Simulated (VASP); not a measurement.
Wanted: the native input for a VASP 6.6.1 run.

```yaml
Task: single point
Functional: PBEsol
Potentials_or_basis: VASP PAW PBE potentials, release 64 (Ir)
Cutoff: 500 eV
k_mesh: 20 × 20 × 20
Occupations: gaussian, width 0.1 eV
Spin: no spin polarisation
Dipole_correction: no
Further_INCAR_settings: ALGO = Normal; EDIFF = 1e-06; NBANDS = 10
```

The structure of Ir lies in POSCAR:

```
Ir
1.0
   -1.5380119641      1.5380119641      1.5380119641
    1.5380119641     -1.5380119641      1.5380119641
    1.5380119641      1.5380119641     -1.5380119641
Ir
1
Direct
    0.0000000000      0.0000000000      0.0000000000
```

This isn't the form of Ir at room conditions, which is fcc.

The input as run:

INCAR

```
ALGO = Normal
EDIFF = 1E-6
ENCUT = 500
GGA = PS
GGA_COMPAT = F
ISIF = 2
ISMEAR = 0
LASPH = T
LCHARG = F
LREAL = F
LWAVE = F
NBANDS = 10
NELM = 120
PREC = Accurate
SIGMA = 0.1
```

KPOINTS

```
k-points
0
Gamma
  20 20 20
```

Potentials or basis: VASP PAW PBE potentials, release 64 (Ir).

The run is started by

```console
$ cat potpaw_PBE.64/Ir/POTCAR > POTCAR
$ mpirun -np 1 vasp_std > vasp.out
```

It gave:

The pressure is 0.9 GPa and the band gap on the k mesh is zero (an odd number of electrons rules out a gap without spin polarisation).

Caveat: the PAW data sets were made with another functional, which shifts forces and pressure a little; spin-orbit coupling is left out, which moves the levels of the heavy elements.

Run time: 21 s on 1 thread of Intel Xeon 8481C, with other jobs on the host, peak memory 0.16 GiB.
